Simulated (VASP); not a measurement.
Set up this calculation in VASP 6.6.1, as the native input.

* Task: single point
* Functional: PBE
* Potentials or basis: VASP PAW PBE potentials, release 64 (Zr_sv, W_sv, Se)
* Cutoff: 520 eV
* k mesh: 5 × 5 × 2
* Occupations: gaussian, width 0.2 eV
* Spin: no spin polarisation
* Dipole correction: no
* Further INCAR settings: ALGO = Normal; EDIFF = 1e-06; NBANDS = 59

The structure of Zr3W4Se lies in POSCAR:

```
Zr3W4Se
1.0
    3.8503404530      0.0000000000      0.0000000000
    0.0000000000      3.8503404530      0.0000000000
    0.0000000000      0.0000000000      9.9551658199
Zr W Se
3 4 1
Direct
    0.0000000000      0.0000000000      0.7513427370
    0.5000000000      0.5000000000      0.2576999464
    0.5000000000      0.5000000000      0.7573797172
    0.5000000000      0.0000000000      0.0003598256
    0.5000000000      0.0000000000      0.5079104633
    0.0000000000      0.5000000000      0.0003598256
    0.0000000000      0.5000000000      0.5079104633
    0.0000000000      0.0000000000      0.2170380315
```

The cell was generated, and may not be a known phase.

These files were run (other wordings do the same):

INCAR

```
SYSTEM = Zr3W4Se
PREC = Accurate
ENCUT = 520
EDIFF = 1E-6
ISMEAR = 0
SIGMA = 0.2
LREAL = .FALSE.
LASPH = .TRUE.
NELM = 80
ALGO = Normal
ISIF = 2
LWAVE = .FALSE.
LCHARG = .TRUE.
GGA = PE
LELF = .TRUE.
LVHAR = .TRUE.
NBANDS = 59
```

KPOINTS

```
regular mesh
0
G
  5 5 2
  0 0 0
```

Potentials or basis: VASP PAW PBE potentials, release 64 (Zr_sv, W_sv, Se).

Command:

```console
$ cat potpaw_PBE.64/Zr_sv/POTCAR potpaw_PBE.64/W_sv/POTCAR potpaw_PBE.64/Se/POTCAR > POTCAR
$ mpirun -np 1 vasp_std > vasp.out
```

Results of the run:

- Pressure: 0.0 GPa
- Largest force: 0.037 eV/Å
- Band gap on the k mesh: zero (bands 49 and 50 overlap by 0.50 eV)

Caveat: spin-orbit coupling is left out, which moves the levels of the heavy elements.

Wall time 81 s on 1 thread of Intel(R) Xeon(R) 6975P-C (Granite Rapids), on a shared host, peak memory 0.29 GiB.
